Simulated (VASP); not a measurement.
# Ge in VASP: single point with PBE

Aim: the single point of Ge with PBE.

Program: VASP 6.6.1. These are calculated values, not measurements. Logs are shortened: lines on timing, memory, paths and dates and some standing lists are left out, and cuts for length are marked.

### 1 The cell of the first run

The cell holds a slab with vacuum, 2 atoms: a = 3.992 Å, b = 3.992 Å, c = 21.660 Å, α = 90.00°, β = 90.00°, γ = 120.00°.

### 2 Single point, PBE

Contents of INCAR:

```
SYSTEM = Ge
ALGO     = Normal         ! electronic algorithm
DIPOL    = 0.5 0.5 0.630
EDIFF    = 1E-6           ! SCF threshold, eV
ENCUT    = 410            ! plane-wave cutoff, eV
GGA      = PE             ! functional
GGA_COMPAT= .FALSE.      
IDIPOL   = 3            
ISIF     = 2              ! what is computed and relaxed
ISMEAR   = 0              ! smearing method
LASPH    = .TRUE.         ! aspherical terms in the spheres
LCHARG   = .FALSE.        ! write CHGCAR
LDIPOL   = .TRUE.       
LREAL    = .FALSE.        ! projectors in reciprocal space
LWAVE    = .FALSE.        ! write WAVECAR
NBANDS   = 21             ! bands
NELM     = 120            ! most SCF steps
NELMDL   = -8           
PREC     = Accurate       ! precision mode
SIGMA    = 0.04           ! smearing width, eV
```

Contents of KPOINTS:

```
k-points
0
G
  12 12 1
  0 0 0
```

Contents of POSCAR:

```
Ge
1.0
    3.9924172082      0.0000000000      0.0000000000
   -1.9962086041      3.4575347248      0.0000000000
    0.0000000000      0.0000000000     21.6600000000
Ge
2
Direct
    0.0000000000      0.0000000000      0.6127246879
    0.6666666667      0.3333333333      0.6472703656
```

Potentials or basis: VASP PAW PBE potentials, release 64 (Ge_d).

Run with:

```sh
cat potpaw_PBE.64/Ge_d/POTCAR > POTCAR
mpirun -np 1 vasp_std > vasp.out
```

OUTCAR:

```text
SYSTEM = Ge
   EDIFF = 1E-6
   ENCUT = 410
   GGA = PE
   ISIF = 2
   ISMEAR = 0
   LASPH = .TRUE.
   LREAL = .FALSE.
   NELM = 120
   NELMDL = -8
   PREC = Accurate

 ion  position               nearest neighbor table
   1  0.000  0.000  0.613-   2 2.42   2 2.42   2 2.42
   2  0.667  0.333  0.647-   1 2.42   1 2.42   1 2.42

  LATTYP: Found a hexagonal cell.
 ALAT       =     3.9924172082
 C/A-ratio  =     5.4252847011

  Lattice vectors:

 A1 = (   3.9924172082,   0.0000000000,   0.0000000000)
 A2 = (  -1.9962086041,   3.4575347248,   0.0000000000)
 A3 = (   0.0000000000,   0.0000000000,  21.6600000000)

Analysis of symmetry for initial positions (statically):
=====================================================================
 Subroutine PRICEL returns:
 Original cell was already a primitive cell.

 Routine SETGRP: Setting up the symmetry group for a
 hexagonal supercell.

 Subroutine GETGRP returns: Found 12 space group operations
 (whereof  6 operations were pure point group operations)
 out of a pool of 24 trial point group operations.

The static configuration has the point symmetry C_3v.
 The point group associated with its full space group is D_3d.

Analysis of symmetry for dynamics (positions and initial velocities):
=====================================================================
 Subroutine PRICEL returns:
 Original cell was already a primitive cell.

 Routine SETGRP: Setting up the symmetry group for a
 hexagonal supercell.

 Subroutine GETGRP returns: Found 12 space group operations
 (whereof  6 operations were pure point group operations)
 out of a pool of 24 trial point group operations.

The dynamic configuration has the point symmetry C_3v.
 The point group associated with its full space group is D_3d.

 Subroutine INISYM returns: Found 12 space group operations
 (whereof  6 operations are pure point group operations),
 and found     1 'primitive' translations

----------------------------------------------------------------------------------------

                                     Primitive cell

  volume of cell :     298.9929

  direct lattice vectors                    reciprocal lattice vectors
     3.992417208  0.000000000  0.000000000     0.250474825  0.144611707  0.000000000
    -1.996208604  3.457534725  0.000000000     0.000000000  0.289223415  0.000000000
     0.000000000  0.000000000 21.660000000     0.000000000  0.000000000  0.046168052

[... 73 lines left out ...]
   LSORBIT =      F    spin-orbit coupling
   LASPH  =      T    aspherical Exc in radial PAW
   ENCUT  =  410.0 eV  30.13 Ry    5.49 a.u.   6.59  6.59 35.76*2*pi/ulx,y,z
   NELM   =    120;   NELMIN=  2; NELMDL= -8     # of ELM steps
   EDIFF  = 0.1E-05   stopping-criterion for ELM
   LREAL  =      F    real-space projection
[... 7 lines left out ...]
   TEBEG  =    0.0;   TEEND  =   0.0 temperature during run
   PSTRESS=    0.0 pullay stress
   NELECT =      28.0000    total number of electrons
   NUPDOWN=      -1.0000    fix difference up-down
   EMIN   =  10.00;   EMAX   =-10.00  energy-range for DOS
   EFERMI =   0.00;   METHOD = LEGACY
   ISMEAR =     0;   SIGMA  =   0.04  broadening in eV -4-tet -1-fermi 0-gaus
   EFERMI_NEDOS =   21; number of points for ismear=-14 and -15
   IALGO  =     38    algorithm
   IMIX   =      4    mixing-type and parameters
     AMIX     =   0.40;   BMIX     =  1.00
     AMIX_MAG =   1.60;   BMIX_MAG =  1.00
  volume/ion in A,a.u.               =     149.50      1008.85
  Fermi-wavevector in a.u.,A,eV,Ry     =   0.743431  1.404880  7.519795  0.552689
  Thomas-Fermi vector in A             =   1.838545
   LORBIT       =      0    0 simple, 1 ext, 2 COOP (PROOUT), +10 PAW based schemes
   GGA     = PE    functional components
   LHFCALC =     F    Hartree Fock is set to
   AEXX    =    0.0000 exact exchange contribution
   IVDW    =     0    specifies the selected vdW correction
   LEPSILON=     F    determine dielectric tensor
   LRPA    =     F    only Hartree local field effects (RPA)
 non-spin polarized calculation
 Gauss-broadening in eV      SIGMA  =   0.04
  energy-cutoff  :      410.00
  volume of cell :      298.99
 maximum number of plane-waves:      5711
 NGX is ok and might be reduce to    28

 dipolmoment           0.000000      0.000000      0.000001 electrons x Angstroem

 number of electron      27.9999983 magnetization

 dipolmoment           0.000000      0.000000     -0.000000 electrons x Angstroem

 Free energy of the ion-electron system (eV)
  ---------------------------------------------------
  ext. energy  EPLUGINS =         0.00000000
  ---------------------------------------------------
  free energy    TOTEN  =        -8.06259734 eV

  energy without entropy =       -8.06197046  energy(sigma->0) =       -8.06228390

 E-fermi :  -3.1026     XC(G=0):  -2.1497

 val. band max:       -3.1026194691   @ k =   0.3333   0.3333   0.0000
 cond. band min:      -3.1026183912   @ k =   0.3333   0.3333   0.0000
 fundamental gap:      0.0000010779
 Fermi energy:        -3.1026189302

 k-point     1 :       0.0000    0.0000    0.0000
  band No.  band energies     occupation
      1     -27.4859      2.00000
      2     -27.4859      2.00000
      3     -27.4272      2.00000
      4     -27.4272      2.00000
      5     -27.4165      2.00000
      6     -27.3737      2.00000
[... 445 lines left out ...]
     20       3.9392      0.00000
     21       4.1213      0.00000

------------------------ aborting loop because EDIFF is reached ----------------------------------------

 vacuum level on the upper side and lower side of the slab       (xc-potential included)        -0.010        -0.008

  FORCE on cell =-STRESS in cart. coord.  units (eV):
  Direction    XX          YY          ZZ          XY          YZ          ZX
  --------------------------------------------------------------------------------------
  -------------------------------------------------------------------------------------
  Total        0.4508649      0.4508649     -0.2724433     -0.0000000      0.0000000      0.0000000
  in kB        2.4159952      2.4159952     -1.4599090     -0.0000000      0.0000000      0.0000000
  external PRESSURE =       1.1240272 kB  Pullay stress =       0.0000000 kB

 VOLUME and BASIS-vectors are now :
 -----------------------------------------------------------------------------
  energy-cutoff  :      410.00
  volume of cell :      298.99
      direct lattice vectors                 reciprocal lattice vectors
     3.992417208  0.000000000  0.000000000     0.250474825  0.144611707  0.000000000
    -1.996208604  3.457534725  0.000000000     0.000000000  0.289223415  0.000000000
     0.000000000  0.000000000 21.660000000     0.000000000  0.000000000  0.046168052

 POSITION                                       TOTAL-FORCE (eV/Angst)
 -----------------------------------------------------------------------------------
      0.00000      0.00000     13.27162        -0.000000      0.000000      0.215349
      1.99621      1.15251     14.01988         0.000000     -0.000000     -0.215349
 -----------------------------------------------------------------------------------
    total drift:                                0.000005     -0.000004      0.000185

  FREE ENERGIE OF THE ION-ELECTRON SYSTEM (eV)
  ---------------------------------------------------
  free  energy   TOTEN  =        -8.0625973400 eV

  energy  without entropy=       -8.0619704627  energy(sigma->0) =       -8.06228390

 vacuum level on the upper side and lower side of the slab         1.290         1.290
```

Wall time 2.1 min (1 thread of Intel Xeon 8481C, shared host); peak memory 0.34 GiB.

What came out:

| Quantity | Value |
| --- | --- |
| Free energy | -8.0626 eV |
| Largest force | 0.215 eV/Å |
| Band gap on the k mesh | zero (filled and empty bands touch) |

Forces on the atoms (eV/Å):
```
Ge   0.000  0.000  0.215
Ge   0.000  0.000 -0.215
```
